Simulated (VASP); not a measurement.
# BC5 (F-43m) in VASP: notebook

The runs below take BC5 through single point, relaxation of cell and atoms, with PBE.

Everything below comes from runs of VASP 6.6.1. Logs are shortened: lines on timing, memory, paths and dates and some standing lists are left out, and cuts for length are marked.

## Step 1: The cell of the first run

It takes space group F-43m (No. 216, cubic). Conventional cell: a = 6.526 Å, b = 6.526 Å, c = 6.526 Å, α = 90.00°, β = 90.00°, γ = 90.00°. Within 3.6 Å of B (site symmetry -43m) lie 16 C at 2.71 to 2.83 Å. C (site symmetry 3m) has 9 C at 2.31 to 2.71 Å and 3 B at 2.71 Å within 3.0 Å. C (site symmetry -43m) has 12 C at 2.71 Å and 4 B at 2.83 Å within 3.6 Å.

The cell was generated, and may not be a known phase.

## Step 2: Single point, PBE, collinear spin

INCAR reads:

```
SYSTEM = BC5
PREC = Accurate
ENCUT = 600
EDIFF = 1E-6
ISMEAR = 0
SIGMA = 0.1
LREAL = .FALSE.
LASPH = .TRUE.
NELM = 200
ALGO = Normal
ISIF = 2
LWAVE = .FALSE.
LCHARG = .FALSE.
ISPIN = 2
MAGMOM = 0 1 1 1 1 1
LORBIT = 11
GGA = PE
NBANDS = 24
GGA_COMPAT = .FALSE.
```

KPOINTS reads:

```
Automatic mesh
0
G
  4 4 4
  0 0 0
```

POSCAR reads:

```
BC5
1.0
    0.0000000000      3.2628756500      3.2628756500
    3.2628756500      0.0000000000      3.2628756500
    3.2628756500      3.2628756500      0.0000000000
B C
1 5
Direct
    0.0000000000      0.0000000000      0.0000000000
    0.3750000000      0.3750000000      0.8750000000
    0.3750000000      0.8750000000      0.3750000000
    0.8750000000      0.3750000000      0.3750000000
    0.3750000000      0.3750000000      0.3750000000
    0.7500000000      0.7500000000      0.7500000000
```

Potentials or basis: VASP PAW PBE potentials, release 64 (B, C).

Started as:

```sh
$ cat potpaw_PBE.64/B/POTCAR potpaw_PBE.64/C/POTCAR > POTCAR
$ mpirun -np 1 vasp_std > vasp.out
```

OUTCAR:

```text
SYSTEM = BC5
   PREC = Accurate
   ENCUT = 600
   EDIFF = 1E-6
   ISMEAR = 0
   LREAL = .FALSE.
   LASPH = .TRUE.
   NELM = 200
   ISIF = 2
   ISPIN = 2
   LORBIT = 11
   GGA = PE

 ion  position               nearest neighbor table
   1  0.000  0.000  0.000-
   2  0.375  0.375  0.875-
   3  0.375  0.875  0.375-
   4  0.875  0.375  0.375-
   5  0.375  0.375  0.375-
   6  0.750  0.750  0.750-

  LATTYP: Found a face centered cubic cell.
 ALAT       =     6.5257513000

  Lattice vectors:

 A1 = (   0.0000000000,   3.2628756500,   3.2628756500)
 A2 = (   3.2628756500,   0.0000000000,   3.2628756500)
 A3 = (   3.2628756500,   3.2628756500,   0.0000000000)

Analysis of symmetry for initial positions (statically):
=====================================================================
 Subroutine PRICEL returns:
 Original cell was already a primitive cell.

 Routine SETGRP: Setting up the symmetry group for a
 face centered cubic supercell.

 Subroutine GETGRP returns: Found 24 space group operations
 (whereof 24 operations were pure point group operations)
 out of a pool of 48 trial point group operations.

The static configuration has the point symmetry T_d .

Analysis of symmetry for dynamics (positions and initial velocities):
=====================================================================
 Subroutine PRICEL returns:
 Original cell was already a primitive cell.

 Routine SETGRP: Setting up the symmetry group for a
 face centered cubic supercell.

 Subroutine GETGRP returns: Found 24 space group operations
 (whereof 24 operations were pure point group operations)
 out of a pool of 48 trial point group operations.

The dynamic configuration has the point symmetry T_d .

Analysis of structural, dynamic, and magnetic symmetry:
=====================================================================
 Subroutine PRICEL returns:
 Original cell was already a primitive cell.

 Routine SETGRP: Setting up the symmetry group for a
 face centered cubic supercell.

 Subroutine GETGRP returns: Found 24 space group operations
 (whereof 24 operations were pure point group operations)
 out of a pool of 48 trial point group operations.

The overall configuration has the point symmetry T_d .

 Subroutine INISYM returns: Found 24 space group operations
 (whereof 24 operations are pure point group operations),
 and found     1 'primitive' translations

----------------------------------------------------------------------------------------

                                     Primitive cell

  volume of cell :      69.4755

  direct lattice vectors                    reciprocal lattice vectors
     0.000000000  3.262875650  3.262875650    -0.153239061  0.153239061  0.153239061
     3.262875650  0.000000000  3.262875650     0.153239061 -0.153239061  0.153239061
     3.262875650  3.262875650  0.000000000     0.153239061  0.153239061 -0.153239061

  length of vectors
     4.614402997  4.614402997  4.614402997     0.265417839  0.265417839  0.265417839

  position of ions in fractional coordinates (direct lattice)
     0.000000000  0.000000000  0.000000000
     0.375000000  0.375000000  0.875000000
     0.375000000  0.875000000  0.375000000
     0.875000000  0.375000000  0.375000000
     0.375000000  0.375000000  0.375000000
     0.750000000  0.750000000  0.750000000

  ion indices of the primitive-cell ions
   primitive index   ion index
                 1           1
                 2           2
                 3           3
                 4           4
                 5           5
                 6           6

----------------------------------------------------------------------------------------

 KPOINTS: Automatic mesh

Automatic generation of k-mesh.
 Grid dimensions read from file:
 generate k-points for:    4    4    4

 Generating k-lattice:

  Cartesian coordinates                     Fractional coordinates (reciprocal lattice)
    -0.038309765  0.038309765  0.038309765     0.250000000  0.000000000  0.000000000
     0.038309765 -0.038309765  0.038309765     0.000000000  0.250000000  0.000000000
     0.038309765  0.038309765 -0.038309765     0.000000000  0.000000000  0.250000000

  Length of vectors
     0.066354460  0.066354460  0.066354460

  Shift w.r.t. Gamma in fractional coordinates (k-lattice)
     0.000000000  0.000000000  0.000000000

 Subroutine IBZKPT returns following result:
 ===========================================

 Found      8 irreducible k-points:

 Following reciprocal coordinates:
            Coordinates               Weight
  0.000000  0.000000  0.000000      1.000000
  0.250000  0.000000  0.000000      8.000000
  0.500000  0.000000  0.000000      4.000000
  0.250000  0.250000  0.000000      6.000000
  0.500000  0.250000  0.000000     24.000000
 -0.250000  0.250000  0.000000     12.000000
  0.500000  0.500000  0.000000      3.000000
 -0.250000  0.500000  0.250000      6.000000
   k-points           NKPTS =      8   k-points in BZ     NKDIM =      8   number of bands    NBANDS=     24
   number of dos      NEDOS =    301   number of ions     NIONS =      6
   total plane-waves  NPLWV =  64000
   dimension x,y,z NGX =    40 NGY =   40 NGZ =   40
   dimension x,y,z NGXF=    80 NGYF=   80 NGZF=   80
   ions per type =               1   5
   NGX,Y,Z   is equivalent  to a cutoff of  14.41, 14.41, 14.41 a.u.
   NGXF,Y,Z  is equivalent  to a cutoff of  28.82, 28.82, 28.82 a.u.
 SYSTEM =  BC5
   PREC   = accura    normal or accurate (medium, high low for compatibility)
   ISTART =      0    job   : 0-new  1-cont  2-samecut
   ICHARG =      2    charge: 1-file 2-atom 10-const
   ISPIN  =      2    spin polarized calculation?
   LNONCOLLINEAR =      F non collinear calculations
   LSORBIT =      F    spin-orbit coupling
   LASPH  =      T    aspherical Exc in radial PAW
   ENCUT  =  600.0 eV  44.10 Ry    6.64 a.u.   9.22  9.22  9.22*2*pi/ulx,y,z
   NELM   =    200;   NELMIN=  2; NELMDL= -5     # of ELM steps
   EDIFF  = 0.1E-05   stopping-criterion for ELM
   LREAL  =      F    real-space projection
   EDIFFG = 0.1E-04   stopping-criterion for IOM
   NSW    =      0    number of steps for IOM
   IBRION =     -1    ionic relax: 0-MD 1-quasi-New 2-CG
   NFREE  =      0    steps in history (QN), initial steepest desc. (CG)
   ISIF   =      2    stress and relaxation
   ISYM   =      2    0-nonsym 1-usesym 2-fastsym
   POTIM  = 0.5000    time-step for ionic-motion
   TEBEG  =    0.0;   TEEND  =   0.0 temperature during run
   PSTRESS=    0.0 pullay stress
   NELECT =      23.0000    total number of electrons
   NUPDOWN=      -1.0000    fix difference up-down
   EMIN   =  10.00;   EMAX   =-10.00  energy-range for DOS
   EFERMI =   0.00;   METHOD = LEGACY
   ISMEAR =     0;   SIGMA  =   0.10  broadening in eV -4-tet -1-fermi 0-gaus
   EFERMI_NEDOS =   21; number of points for ismear=-14 and -15
   IALGO  =     38    algorithm
   IMIX   =      4    mixing-type and parameters
     AMIX     =   0.40;   BMIX     =  1.00
     AMIX_MAG =   1.60;   BMIX_MAG =  1.00
  volume/ion in A,a.u.               =      11.58        78.14
  Fermi-wavevector in a.u.,A,eV,Ry     =   1.132505  2.140125 17.450401  1.282568
  Thomas-Fermi vector in A             =   2.269207
   LORBIT       =     11    0 simple, 1 ext, 2 COOP (PROOUT), +10 PAW based schemes
   GGA     = PE    functional components
   LHFCALC =     F    Hartree Fock is set to
   AEXX    =    0.0000 exact exchange contribution
   IVDW    =     0    specifies the selected vdW correction
   LEPSILON=     F    determine dielectric tensor
   LRPA    =     F    only Hartree local field effects (RPA)
 spin polarized calculation
 Gauss-broadening in eV      SIGMA  =   0.10
  energy-cutoff  :      600.00
  volume of cell :       69.48
 maximum number of plane-waves:      2332
 NGX is ok and might be reduce to    40

 number of electron      23.0000000 magnetization      -0.0014453

 number of electron      23.0000000 magnetization       0.0005376

 Free energy of the ion-electron system (eV)
  ---------------------------------------------------
  ext. energy  EPLUGINS =         0.00000000
  ---------------------------------------------------
  free energy    TOTEN  =       -24.29607319 eV

  energy without entropy =      -24.27740438  energy(sigma->0) =      -24.28673879

 E-fermi :   2.8727     XC(G=0): -10.4923

 val. band max:        2.8108746019   @ k =   0.5000   0.0000   0.0000
 cond. band min:       2.8755365923   @ k =  -0.2500   0.5000   0.2500
 fundamental gap:      0.0646619904
 Fermi energy:         2.8727425303

 spin component 1

 k-point     1 :       0.0000    0.0000    0.0000
  band No.  band energies     occupation
      1     -11.2801      1.00000
      2      -5.1461      1.00000
      3      -4.1379      1.00000
      4      -4.1379      1.00000
      5      -4.1379      1.00000
      6      -3.1694      1.00000
[... 15 lines left out ...]
     22       8.8924      0.00000
     23       8.8924      0.00000

 k-point     2 :       0.2500    0.0000    0.0000
  band No.  band energies     occupation
      1     -10.7966      1.00000
      2      -6.6843      1.00000
      3      -5.1269      1.00000
      4      -4.3863      1.00000
      5      -4.3863      1.00000
      6      -2.2312      1.00000
[... 15 lines left out ...]
     22       7.6919      0.00000
     23       8.5855      0.00000
[... 128 lines left out ...]
     22       6.6856      0.00000
     23       7.8173      0.00000

 k-point     8 :      -0.2500    0.5000    0.2500
  band No.  band energies     occupation
      1      -8.6934      1.00000
      2      -8.6556      1.00000
      3      -7.2299      1.00000
      4      -5.9419      1.00000
      5      -4.0407      1.00000
      6      -1.9091      1.00000
[... 15 lines left out ...]
     22       6.9722      0.00000
     23       7.0595      0.00000
 Fermi energy:         2.8727425303

 spin component 2

 k-point     1 :       0.0000    0.0000    0.0000
  band No.  band energies     occupation
      1     -11.2800      1.00000
      2      -5.1457      1.00000
      3      -4.1378      1.00000
      4      -4.1378      1.00000
      5      -4.1378      1.00000
      6      -3.1692      1.00000
[... 15 lines left out ...]
     22       8.8926      0.00000
     23       8.8926      0.00000

 k-point     2 :       0.2500    0.0000    0.0000
  band No.  band energies     occupation
      1     -10.7964      1.00000
      2      -6.6841      1.00000
      3      -5.1265      1.00000
      4      -4.3862      1.00000
      5      -4.3862      1.00000
      6      -2.2311      1.00000
[... 15 lines left out ...]
     22       7.6921      0.00000
     23       8.5857      0.00000
[... 128 lines left out ...]
     22       6.6856      0.00000
     23       7.8175      0.00000

 k-point     8 :      -0.2500    0.5000    0.2500
  band No.  band energies     occupation
      1      -8.6933      1.00000
      2      -8.6554      1.00000
      3      -7.2295      1.00000
      4      -5.9419      1.00000
      5      -4.0404      1.00000
      6      -1.9091      1.00000
[... 15 lines left out ...]
     22       6.9725      0.00000
     23       7.0595      0.00000
 [bands above 23 left out]

------------------------ aborting loop because EDIFF is reached ----------------------------------------

  FORCE on cell =-STRESS in cart. coord.  units (eV):
  Direction    XX          YY          ZZ          XY          YZ          ZX
  --------------------------------------------------------------------------------------
  -------------------------------------------------------------------------------------
  Total      -11.7181848    -11.7181848    -11.7181848     -0.0000000     -0.0000000     -0.0000000
  in kB     -270.2336095   -270.2336095   -270.2336095     -0.0000000     -0.0000000     -0.0000000
  external PRESSURE =    -270.2336095 kB  Pullay stress =       0.0000000 kB

 VOLUME and BASIS-vectors are now :
 -----------------------------------------------------------------------------
  energy-cutoff  :      600.00
  volume of cell :       69.48
      direct lattice vectors                 reciprocal lattice vectors
     0.000000000  3.262875650  3.262875650    -0.153239061  0.153239061  0.153239061
     3.262875650  0.000000000  3.262875650     0.153239061 -0.153239061  0.153239061
     3.262875650  3.262875650  0.000000000     0.153239061  0.153239061 -0.153239061

 POSITION                                       TOTAL-FORCE (eV/Angst)
 -----------------------------------------------------------------------------------
      0.00000      0.00000      0.00000        -0.000000     -0.000000     -0.000000
      4.07859      4.07859      2.44716         0.089321      0.089321     -0.089321
      4.07859      2.44716      4.07859         0.089321     -0.089321      0.089321
      2.44716      4.07859      4.07859        -0.089321      0.089321      0.089321
      2.44716      2.44716      2.44716        -0.089321     -0.089321     -0.089321
      4.89431      4.89431      4.89431        -0.000000     -0.000000     -0.000000
 -----------------------------------------------------------------------------------
    total drift:                               -0.000000     -0.000000      0.000000

  FREE ENERGIE OF THE ION-ELECTRON SYSTEM (eV)
  ---------------------------------------------------
  free  energy   TOTEN  =       -24.2960731915 eV

  energy  without entropy=      -24.2774043799  energy(sigma->0) =      -24.28673879

 total charge

# of ion       s       p       d       tot
------------------------------------------
    1        0.887   0.390   0.000   1.277
    2        1.052   0.923   0.000   1.975
    3        1.052   0.923   0.000   1.975
    4        1.052   0.923   0.000   1.975
    5        1.052   0.923   0.000   1.975
    6        1.090   0.852   0.000   1.942
--------------------------------------------------
tot          6.185   4.935   0.000  11.121

 magnetization (x)

# of ion       s       p       d       tot
------------------------------------------
    1       -0.000  -0.000   0.000  -0.000
    2        0.000   0.000   0.000   0.000
    3        0.000   0.000   0.000   0.000
    4        0.000   0.000   0.000   0.000
    5        0.000   0.000   0.000   0.000
    6        0.000   0.000   0.000   0.000
--------------------------------------------------
tot          0.000   0.000   0.000   0.000
```

Run time: 98 s. Hardware: 1 thread of Intel Xeon 8481C, shared host; peak memory 0.27 GiB.

What came out:

```
Free energy                                           : -24.2961 eV
Pressure                                              : -27.0 GPa
Net moment                                            : 0.00 μB per cell
Valence electrons inside the program's atomic spheres : B 1.28; C 1.98, 1.94 (each value once)
```

Caveat: the k points lie up to 0.42 Å⁻¹ apart.

(Part 1 of 2 ends here.)
